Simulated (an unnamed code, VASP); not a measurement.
## One calculation of Y, two programs

```
Y
1.0
     3.67156    0.00000    0.00000
    -1.83578    3.17966    0.00000
     0.00000    0.00000    5.76855
Y
2
Direct
  0.66667 0.33333 0.75000
  0.33333 0.66667 0.25000
```

Alike in both runs: task single point; functional PBEsol; k mesh 8 × 8 × 5; occupations fermi-dirac, width 0.05 eV; no spin polarisation.

|  | VASP | unnamed code |
| --- | --- | --- |
| version | VASP 6.6.1 | unnamed code |
| potentials or method | VASP PAW PBE potentials, release 64 (Y_sv) | unnamed-code PAW |
| plane-wave cutoff (eV) | 520 | 420 |
| valence electrons in the cell | 22 | 22 |

|  | VASP | unnamed code | unnamed code less VASP |
| --- | --- | --- | --- |
| gap on the k mesh at the Fermi level (eV) | none | none | - |
| pressure (GPa) | -2.8 | -2.7 | +0.10 |
| traceless stress, the component that is largest in VASP (GPa) | -0.31 | -0.31 | -0.001 |

VASP's potentials were made for PBE, not for PBEsol. A gap of «none» marks a metal or a gap that the smearing closes. With one functional, cell and mesh, what is left measures potentials, basis and numerics.

How long it took:

|  | VASP | unnamed code |
| --- | --- | --- |
| wall time | not given | 1 s |
| run on | 1 core | 1 thread |
| processor | Intel Xeon Platinum 8488C (Sapphire Rapids) | Intel Xeon at 2.3 GHz |
| launch command | `mpirun -np 1 vasp_std > vasp.out` | `dft run input.yaml --threads 1 --pin off --max-ram 3584MiB --backend cpu --events-out ev --progress --plain --runs-dir out` |

Each time is that of a single run on a shared host, so it is rough. A run may also have computed things that aren't shown. The unnamed code was a development build.
